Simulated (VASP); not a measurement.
# Be24H in VASP: a series of runs

Be24H is run at these levels: PBE; tasks: single point, relaxation of the atoms.

Everything below comes from runs of VASP 6.6.1. Logs are shortened: lines on timing, memory, paths and dates and some standing lists are left out, and cuts for length are marked.

### 1 The cell of the first run

The cell holds a slab with vacuum, 25 atoms: a = 4.525 Å, b = 7.134 Å, c = 19.869 Å, α = 90.00°, β = 90.00°, γ = 90.00°.

### 2 Single point, PBE

File INCAR:

```
  PREC = Accurate
  ENCUT = 520
  EDIFF = 1E-7
  ISMEAR = 0
  SIGMA = 0.1
  LREAL = Auto
  LASPH = T
  NELM = 80
  ALGO = Normal
  ISIF = 2
  LWAVE = F
  LCHARG = F
  LDIPOL = T
  IDIPOL = 3
  DIPOL = 0.5 0.5 0.320
  GGA = PE
  NBANDS = 42
```

File KPOINTS:

```
regular mesh
0
Gamma
  6 4 1
```

File POSCAR:

```
Be24H
1.0
    4.5254381414      0.0000000000      0.0000000000
    0.0000000000      7.1336190818      0.0000000000
    0.0000000000      0.0000000000     19.8685529777
Be H
24 1
Direct
    0.0000000000      0.3750000000      0.2013231665
    0.0000000000      0.8750000000      0.2013231665
    0.5000000000      0.3750000000      0.2013231665
    0.5000000000      0.8750000000      0.2013231665
    0.2500000000      0.1250000000      0.2341987732
    0.2500000000      0.6250000000      0.2341987732
    0.7500000000      0.1250000000      0.2341987732
    0.7500000000      0.6250000000      0.2341987732
    0.2500000000      0.3750000000      0.2999499865
    0.2500000000      0.8750000000      0.2999499865
    0.7500000000      0.3750000000      0.2999499865
    0.7500000000      0.8750000000      0.2999499865
    0.0000000000      0.1250000000      0.3268353583
    0.0000000000      0.6250000000      0.3268353583
    0.5000000000      0.1250000000      0.3268353583
    0.5000000000      0.6250000000      0.3268353583
    0.0000000000      0.3750000000      0.3993099146
    0.0000000000      0.8750000000      0.3993099146
    0.5000000000      0.3750000000      0.3993099146
    0.5000000000      0.8750000000      0.3993099146
    0.2500000000      0.1250000000      0.4211958962
    0.2500000000      0.6250000000      0.4211958962
    0.7500000000      0.1250000000      0.4211958962
    0.7500000000      0.6250000000      0.4211958962
    0.5000000000      0.1250000000      0.4721212659
```

Potentials or basis: VASP PAW PBE potentials, release 64 (Be, H).

On the command line:

```bash
cat potpaw_PBE.64/Be/POTCAR potpaw_PBE.64/H/POTCAR > POTCAR
mpirun -np 1 vasp_std > vasp.out
```

OUTCAR:

```text
PREC = Accurate
   ENCUT = 520
   EDIFF = 1E-7
   ISMEAR = 0
   LREAL = Auto
   LASPH = T
   NELM = 80
   ISIF = 2
   GGA = PE

 ion  position               nearest neighbor table
   1  0.000  0.375  0.201-   5 2.21   6 2.21   7 2.21   8 2.21   3 2.26   3 2.26  11 2.26   9 2.26

   2  0.000  0.875  0.201-   5 2.21   6 2.21   7 2.21   8 2.21   4 2.26   4 2.26  12 2.26  10 2.26

   3  0.500  0.375  0.201-   5 2.21   6 2.21   7 2.21   8 2.21   1 2.26   1 2.26  11 2.26   9 2.26
[... 39 lines left out ...]
  23  0.750  0.125  0.421-  25 1.52  18 2.16  19 2.16  20 2.16  17 2.16  15 2.19  13 2.19  21 2.26
                            21 2.26
  24  0.750  0.625  0.421-  17 2.16  18 2.16  19 2.16  20 2.16  14 2.19  16 2.19  22 2.26  22 2.26

  25  0.500  0.125  0.472-  21 1.52  23 1.52

  LATTYP: Found a simple orthorhombic cell.
 ALAT       =     4.5254381414
 B/A-ratio  =     1.5763377730
 C/A-ratio  =     4.3904153271

  Lattice vectors:

 A1 = (   4.5254381414,   0.0000000000,   0.0000000000)
 A2 = (   0.0000000000,   7.1336190818,   0.0000000000)
 A3 = (   0.0000000000,   0.0000000000,  19.8685529777)

Analysis of symmetry for initial positions (statically):
=====================================================================
 Subroutine PRICEL returns:
 Original cell was already a primitive cell.

 Routine SETGRP: Setting up the symmetry group for a
 simple orthorhombic supercell.

 Subroutine GETGRP returns: Found  4 space group operations
 (whereof  2 operations were pure point group operations)
 out of a pool of  8 trial point group operations.

The static configuration has the point symmetry C_1h.
 The point group associated with its full space group is C_2v.

Analysis of symmetry for dynamics (positions and initial velocities):
=====================================================================
 Subroutine PRICEL returns:
 Original cell was already a primitive cell.

 Routine SETGRP: Setting up the symmetry group for a
 simple orthorhombic supercell.

 Subroutine GETGRP returns: Found  4 space group operations
 (whereof  2 operations were pure point group operations)
 out of a pool of  8 trial point group operations.

The dynamic configuration has the point symmetry C_1h.
 The point group associated with its full space group is C_2v.

 Subroutine INISYM returns: Found  4 space group operations
 (whereof  2 operations are pure point group operations),
 and found     1 'primitive' translations

----------------------------------------------------------------------------------------

                                     Primitive cell

  volume of cell :     641.4116

  direct lattice vectors                    reciprocal lattice vectors
     4.525438141  0.000000000  0.000000000     0.220973079  0.000000000  0.000000000
     0.000000000  7.133619082  0.000000000     0.000000000  0.140181300  0.000000000
     0.000000000  0.000000000 19.868552978     0.000000000  0.000000000  0.050330792

  length of vectors
     4.525438141  7.133619082 19.868552978     0.220973079  0.140181300  0.050330792

  position of ions in fractional coordinates (direct lattice)
     0.000000000  0.375000000  0.201323167
     0.000000000  0.875000000  0.201323167
     0.500000000  0.375000000  0.201323167
     0.500000000  0.875000000  0.201323167
     0.250000000  0.125000000  0.234198773
     0.250000000  0.625000000  0.234198773
[... 17 lines left out ...]
     0.750000000  0.625000000  0.421195896
     0.500000000  0.125000000  0.472121266

  ion indices of the primitive-cell ions
   primitive index   ion index
                 1           1
                 2           2
                 3           3
                 4           4
                 5           5
                 6           6
[... 17 lines left out ...]
                24          24
                25          25

----------------------------------------------------------------------------------------

 KPOINTS: regular mesh

Automatic generation of k-mesh.
 Grid dimensions read from file:
 generate k-points for:    6    4    1

 Generating k-lattice:

  Cartesian coordinates                     Fractional coordinates (reciprocal lattice)
     0.036828847  0.000000000  0.000000000     0.166666667  0.000000000  0.000000000
     0.000000000  0.035045325  0.000000000     0.000000000  0.250000000  0.000000000
     0.000000000  0.000000000  0.050330792     0.000000000  0.000000000  1.000000000

  Length of vectors
     0.036828847  0.035045325  0.050330792

  Shift w.r.t. Gamma in fractional coordinates (k-lattice)
     0.000000000  0.000000000  0.000000000

 Subroutine IBZKPT returns following result:
 ===========================================

 Found     12 irreducible k-points:

 Following reciprocal coordinates:
            Coordinates               Weight
  0.000000  0.000000  0.000000      1.000000
  0.166667  0.000000  0.000000      2.000000
  0.333333  0.000000  0.000000      2.000000
  0.500000  0.000000  0.000000      1.000000
  0.000000  0.250000  0.000000      2.000000
  0.166667  0.250000  0.000000      4.000000
  0.333333  0.250000  0.000000      4.000000
  0.500000  0.250000  0.000000      2.000000
  0.000000  0.500000  0.000000      1.000000
  0.166667  0.500000  0.000000      2.000000
  0.333333  0.500000  0.000000      2.000000
  0.500000  0.500000  0.000000      1.000000
   k-points           NKPTS =     12   k-points in BZ     NKDIM =     12   number of bands    NBANDS=     42
   number of dos      NEDOS =    301   number of ions     NIONS =     25
   total plane-waves  NPLWV = 291600
   dimension x,y,z NGX =    36 NGY =   54 NGZ =  150
   dimension x,y,z NGXF=    72 NGYF=  108 NGZF=  300
   ions per type =              24   1
   NGX,Y,Z   is equivalent  to a cutoff of  13.22, 12.58, 12.55 a.u.
   NGXF,Y,Z  is equivalent  to a cutoff of  26.45, 25.17, 25.10 a.u.
 SYSTEM =  unknown system
   PREC   = accura    normal or accurate (medium, high low for compatibility)
   ISTART =      0    job   : 0-new  1-cont  2-samecut
   ICHARG =      2    charge: 1-file 2-atom 10-const
   ISPIN  =      1    spin polarized calculation?
   LNONCOLLINEAR =      F non collinear calculations
   LSORBIT =      F    spin-orbit coupling
   LASPH  =      T    aspherical Exc in radial PAW
   ENCUT  =  520.0 eV  38.22 Ry    6.18 a.u.   8.41 13.26 36.94*2*pi/ulx,y,z
   NELM   =     80;   NELMIN=  2; NELMDL= -5     # of ELM steps
   EDIFF  = 0.1E-06   stopping-criterion for ELM
   LREAL  =      T    real-space projection
   EDIFFG = 0.1E-05   stopping-criterion for IOM
   NSW    =      0    number of steps for IOM
   IBRION =     -1    ionic relax: 0-MD 1-quasi-New 2-CG
   NFREE  =      0    steps in history (QN), initial steepest desc. (CG)
   ISIF   =      2    stress and relaxation
   ISYM   =      2    0-nonsym 1-usesym 2-fastsym
   POTIM  = 0.5000    time-step for ionic-motion
   TEBEG  =    0.0;   TEEND  =   0.0 temperature during run
   PSTRESS=    0.0 pullay stress
   NELECT =      49.0000    total number of electrons
   NUPDOWN=      -1.0000    fix difference up-down
   EMIN   =  10.00;   EMAX   =-10.00  energy-range for DOS
   EFERMI =   0.00;   METHOD = LEGACY
   ISMEAR =     0;   SIGMA  =   0.10  broadening in eV -4-tet -1-fermi 0-gaus
   EFERMI_NEDOS =   21; number of points for ismear=-14 and -15
   IALGO  =     38    algorithm
   IMIX   =      4    mixing-type and parameters
     AMIX     =   0.40;   BMIX     =  1.00
     AMIX_MAG =   1.60;   BMIX_MAG =  1.00
  volume/ion in A,a.u.               =      25.66       173.14
  Fermi-wavevector in a.u.,A,eV,Ry     =   0.694642  1.312684  6.565192  0.482528
  Thomas-Fermi vector in A             =   1.777193
   LORBIT       =      0    0 simple, 1 ext, 2 COOP (PROOUT), +10 PAW based schemes
   GGA     = PE    functional components
   LHFCALC =     F    Hartree Fock is set to
   AEXX    =    0.0000 exact exchange contribution
   IVDW    =     0    specifies the selected vdW correction
   LEPSILON=     F    determine dielectric tensor
   LRPA    =     F    only Hartree local field effects (RPA)
 non-spin polarized calculation
 Gauss-broadening in eV      SIGMA  =   0.10
  energy-cutoff  :      520.00
  volume of cell :      641.41
 maximum number of plane-waves:     17327
 NGX is ok and might be reduce to    36

 dipolmoment           0.000000      0.000000     -0.088150 electrons x Angstroem

 number of electron      49.0000001 magnetization

 dipolmoment           0.000000      0.000000      0.085356 electrons x Angstroem

 Free energy of the ion-electron system (eV)
  ---------------------------------------------------
  ext. energy  EPLUGINS =         0.00000000
  ---------------------------------------------------
  free energy    TOTEN  =       -86.51514718 eV

  energy without entropy =      -86.50175089  energy(sigma->0) =      -86.50844903

 E-fermi :  -1.2443     XC(G=0):  -4.1333

 val. band max:       -1.3120889181   @ k =   0.3333   0.5000   0.0000
 cond. band min:      -1.2044036778   @ k =   0.1667   0.0000   0.0000
 fundamental gap:      0.1076852403
 Fermi energy:        -1.2442912171

 k-point     1 :       0.0000    0.0000    0.0000
  band No.  band energies     occupation
      1     -11.4880      2.00000
      2      -9.5875      2.00000
      3      -9.3360      2.00000
      4      -9.3025      2.00000
      5      -7.7012      2.00000
      6      -7.2622      2.00000
[... 457 lines left out ...]
     35       3.2491      0.00000
     36       3.2959      0.00000
 [bands above 36 left out]

------------------------ aborting loop because EDIFF is reached ----------------------------------------

 vacuum level on the upper side and lower side of the slab       (xc-potential included)         0.227        -0.238

  FORCE on cell =-STRESS in cart. coord.  units (eV):
  Direction    XX          YY          ZZ          XY          YZ          ZX
  --------------------------------------------------------------------------------------
  -------------------------------------------------------------------------------------
  Total       -2.0370025     -3.6975228     -0.1442194      0.0000000      0.0000000      0.0000000
  in kB       -5.0882138     -9.2360156     -0.3602445      0.0000000      0.0000000      0.0000000
  external PRESSURE =      -4.8948246 kB  Pullay stress =       0.0000000 kB

 VOLUME and BASIS-vectors are now :
 -----------------------------------------------------------------------------
  energy-cutoff  :      520.00
  volume of cell :      641.41
      direct lattice vectors                 reciprocal lattice vectors
     4.525438141  0.000000000  0.000000000     0.220973079  0.000000000  0.000000000
     0.000000000  7.133619082  0.000000000     0.000000000  0.140181300  0.000000000
     0.000000000  0.000000000 19.868552978     0.000000000  0.000000000  0.050330792

 POSITION                                       TOTAL-FORCE (eV/Angst)
 -----------------------------------------------------------------------------------
      0.00000      2.67511      4.00000         0.000000     -0.051094      0.533027
      0.00000      6.24192      4.00000         0.000000      0.051094      0.533027
      2.26272      2.67511      4.00000         0.000000      0.116390      0.583779
      2.26272      6.24192      4.00000         0.000000     -0.116390      0.583779
      1.13136      0.89170      4.65319        -0.046646     -0.000000     -0.627973
      1.13136      4.45851      4.65319         0.002343     -0.000000     -0.802841
[... 17 lines left out ...]
      3.39408      4.45851      8.36855         0.010052     -0.000000      0.027494
      2.26272      0.89170      9.38037         0.000000     -0.000000      0.011688
 -----------------------------------------------------------------------------------
    total drift:                                0.000000     -0.000000      0.001978

  FREE ENERGIE OF THE ION-ELECTRON SYSTEM (eV)
  ---------------------------------------------------
  free  energy   TOTEN  =       -86.5151471781 eV

  energy  without entropy=      -86.5017508882  energy(sigma->0) =      -86.50844903

 vacuum level on the upper side and lower side of the slab         3.562         3.074
```

Wall time 21 min (1 thread of Intel Xeon Platinum 8259CL at 2.50GHz (Skylake/Cascade Lake), shared host); peak memory 0.68 GiB.

Results:

```yaml
Free_energy: -86.5151 eV
Largest_force: 0.803 eV/Å
Band_gap_on_the_k_mesh: zero (an odd number of electrons rules out a gap without spin polarisation)
```

Forces in eV/Å, atoms in the order of the input:
```
Be   0.000 -0.051  0.533
Be   0.000  0.051  0.533
Be   0.000  0.116  0.584
Be   0.000 -0.116  0.584
Be  -0.047  0.000 -0.628
Be   0.002  0.000 -0.803
Be   0.047  0.000 -0.628
Be  -0.002  0.000 -0.803
Be  -0.065  0.064  0.139
Be  -0.065 -0.064  0.139
Be   0.065  0.064  0.139
Be   0.065 -0.064  0.139
Be   0.000  0.000  0.141
Be   0.000  0.000  0.024
Be   0.000  0.000 -0.083
Be   0.000  0.000 -0.156
Be   0.000  0.235 -0.097
Be   0.000 -0.235 -0.097
Be   0.000  0.366 -0.122
Be   0.000 -0.366 -0.122
Be   0.426  0.000  0.259
Be  -0.010  0.000  0.027
Be  -0.426  0.000  0.259
Be   0.010  0.000  0.027
H    0.000  0.000  0.012
```

(Continued in part 2 of 2.)

The gap in the log of VASP goes by the Fermi energy; the results here count the filled bands.